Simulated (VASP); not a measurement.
Sn3GeSe, 5 atoms in the cell. The structure is trigonal, space group R3m (No. 160). Conventional cell: a = 6.543 Å, b = 6.543 Å, c = 13.853 Å, α = 90.00°, β = 90.00°, γ = 120.00°. Within 3.7 Å of Sn (site symmetry m) lie 1 Ge at 2.79 Å and 2 Se at 2.85 to 3.14 Å and 4 Sn at 3.06 to 3.49 Å. Ge (site symmetry 3m) has 3 Sn at 2.79 Å and 4 Se at 3.84 to 3.95 Å within 4.0 Å. Within 4.0 Å of Se (site symmetry 3m) lie 6 Sn at 2.85 to 3.14 Å and 4 Ge at 3.84 to 3.95 Å. The cell was generated, and may not be a known phase.

```yaml
Program: VASP 6.6.1
Task: relaxation of cell and atoms
Functional: PBE
Potentials_or_basis: VASP PAW PBE potentials, release 64 (Sn_d, Ge_d, Se)
Cutoff: 600 eV
k_mesh: 6 × 6 × 6
Occupations: gaussian, width 0.1 eV
Spin: no spin polarisation
Dipole_correction: no
Further_INCAR_settings: ALGO = Normal; EDIFF = 1e-06; IBRION = 2; EDIFFG = -0.01; NSW = 100; ISIF = 3
```

Potentials or basis: VASP PAW PBE potentials, release 64 (Sn_d, Ge_d, Se).

The run is started by

```console
$ cat potpaw_PBE.64/Sn_d/POTCAR potpaw_PBE.64/Ge_d/POTCAR potpaw_PBE.64/Se/POTCAR > POTCAR
$ mpirun -np 1 vasp_std > vasp.out
```

Hardware: 1 thread of Oxide Virtual Turin-like Processor (shared host).

**Question.** How long does it take, and how much memory?

**Answer.** It took 12 min on 1 thread of Oxide Virtual Turin-like Processor, on a shared host, peak memory 0.46 GiB. Counts: scf iterations 21, k points 32, ion steps 2.
